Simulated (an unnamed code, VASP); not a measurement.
**K4As: VASP beside the unnamed code**

```
CELL_PARAMETERS angstrom
5.66322 0.00000 0.00000
0.00000 5.66322 0.00000
0.00000 0.00000 8.00900
ATOMIC_POSITIONS crystal
K 0.50000 0.00000 0.25000
K 0.00000 0.50000 0.75000
K 0.50000 0.00000 0.75000
K 0.00000 0.50000 0.25000
As 0.00000 0.00000 0.00000
```

Change from the starting cell: ordered vacancies on the anion sites of antifluorite (P4/mmm, No. 123).

Alike in both runs: task relaxation of cell and atoms; functional PBE; k mesh 4 × 4 × 2; occupations gaussian, width 0.1 eV; no spin polarisation.

|  | VASP | unnamed code |
| --- | --- | --- |
| version | VASP 6.6.1 | unnamed code |
| potentials or method | VASP PAW PBE potentials, release 64 (K_sv, As) | scalar-relativistic, plane waves, PAW |
| plane-wave cutoff (eV) | 500 | 420 |
| valence electrons in the cell | 41 | 51 |

|  | VASP | unnamed code | unnamed code less VASP |
| --- | --- | --- | --- |
| gap on the k mesh at the Fermi level, each at its own relaxed structure (eV) | none | none | - |
| relaxed volume (Å³/atom) | 54.54 | 54.96 | +0.422 |
| relaxed length of the cell vector where the two differ most in proportion (Å) | 8.273 | 8.389 | +0.1157 |

A gap of «none» marks a metal or a gap that the smearing closes. VASP's potentials hold 41 valence electrons a cell and the unnamed code's 51, so a difference there can come from the potentials and not from the codes.

The k mesh is coarse, so the values compare programs but aren't converged.

Time and hardware:

|  | VASP | unnamed code |
| --- | --- | --- |
| wall time | not given | 11 s |
| run on | 1 core | 1 thread |
| processor | Intel Xeon Platinum 8488C (Sapphire Rapids) | AMD EPYC 9R45 (Zen 5) |
| launch command | `mpirun -np 1 vasp_std > vasp.out` | `dft run input.yaml --threads 1 --pin off --max-ram 2048MiB --backend cpu --events-out ev --progress --plain --runs-dir out` |

Each run was timed once on a shared host, so it is rough. The unnamed code's time covers its whole relaxation, of 6 steps. The unnamed code was a development build. These times show the scale of the cost.
